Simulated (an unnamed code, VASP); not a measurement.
One calculation of AuI3, two programs

Contents of INCAR:

```
PREC = Accurate
ENCUT = 500
EDIFF = 1E-6
ISMEAR = -1
SIGMA = 0.1
LREAL = F
LASPH = T
NELM = 120
ALGO = Normal
ISIF = 2
LWAVE = F
LCHARG = F
GGA = PE
NBANDS = 42
GGA_COMPAT = F
```

File KPOINTS:

```
Automatic mesh
0
Gamma
  3 3 3
```

POSCAR

```
AuI3
1.0
    3.5372440000      6.1266850000      0.0000000000
   -3.5372440000      6.1266850000      0.0000000000
    0.0000000000     -4.0844560000      7.0129780000
Au I
2 6
Direct
    0.1985000000      0.1985000000      0.5955000000
    0.8015000000      0.8015000000      0.4045000000
    0.4307000000      0.0670000000      0.2466000000
    0.7489000000      0.4307000000      0.2466000000
    0.0670000000      0.7489000000      0.2466000000
    0.5693000000      0.9330000000      0.7534000000
    0.2511000000      0.5693000000      0.7534000000
    0.9330000000      0.2511000000      0.7534000000
```

Input for the unnamed code:

```yaml
crystal:
  lattice:
    - [3.537244, 6.126685, 0.0]
    - [-3.537244, 6.126685, 0.0]
    - [0.0, -4.084456, 7.012978]
  atoms:
    - { symbol: Au, position: [0.1985, 0.1985, 0.5955] }
    - { symbol: Au, position: [0.8015, 0.8015, 0.4045] }
    - { symbol: I, position: [0.4307, 0.067, 0.2466] }
    - { symbol: I, position: [0.7489, 0.4307, 0.2466] }
    - { symbol: I, position: [0.067, 0.7489, 0.2466] }
    - { symbol: I, position: [0.5693, 0.933, 0.7534] }
    - { symbol: I, position: [0.2511, 0.5693, 0.7534] }
    - { symbol: I, position: [0.933, 0.2511, 0.7534] }
  symmetry: { tolerance: 0.0003 }
kpoints:
  mp_grid: { grid: [3, 3, 3], shift: [0, 0, 0] }
magnetization:
  spin_polarized: false
scf:
  occupations: { method: fermi_dirac }
hamiltonian:
  pseudopotentials: { kind: paw }
  xc: pbe
basis:
  ecutwfc: 420
output:
  forces: true
  stress: true
  eigenvalues: true
```

Alike in both runs: task single point; functional PBE; k mesh 3 × 3 × 3; no spin polarisation.

|  | VASP | unnamed code |
| --- | --- | --- |
| version | VASP 6.6.1 | unnamed code |
| potentials or method | VASP PAW PBE potentials, release 64 (Au, I) | PAW plane waves |
| plane-wave cutoff (eV) | 500 | 420 |
| occupations | fermi-dirac, width 0.1 eV | fermi-dirac |
| valence electrons in the cell | 64 | 140 |

```tsv
	VASP	unnamed code	unnamed code less VASP
gap on the k mesh at the Fermi level (eV)	none	none	-
pressure (GPa)	4.6	4.7	+0.11
traceless stress, the component that is largest in VASP (GPa)	-2.77	-2.82	-0.055
rms of the force components (eV/Å)	1.183	1.207	+0.0241
```

Atom by atom the forces differ by 0.024 eV/Å (rms over components). A gap of «none» marks a metal or a gap that the smearing closes. VASP's potentials hold 64 valence electrons a cell and the unnamed code's 140, so a difference there can come from the potentials and not from the codes.

Spin-orbit coupling is off throughout.

Run times:

- unnamed code: 13 s of wall time on 1 thread of an Arm Neoverse N1, started by `dft run input.yaml --threads 1 --pin off --max-ram 2560MiB --backend cpu --events-out ev --progress --plain --runs-dir out`.

Each time is that of a single run on a host shared with other jobs, which can slow it. A run may also have computed things that aren't shown. The unnamed code was a development build. These times show the scale of the cost.
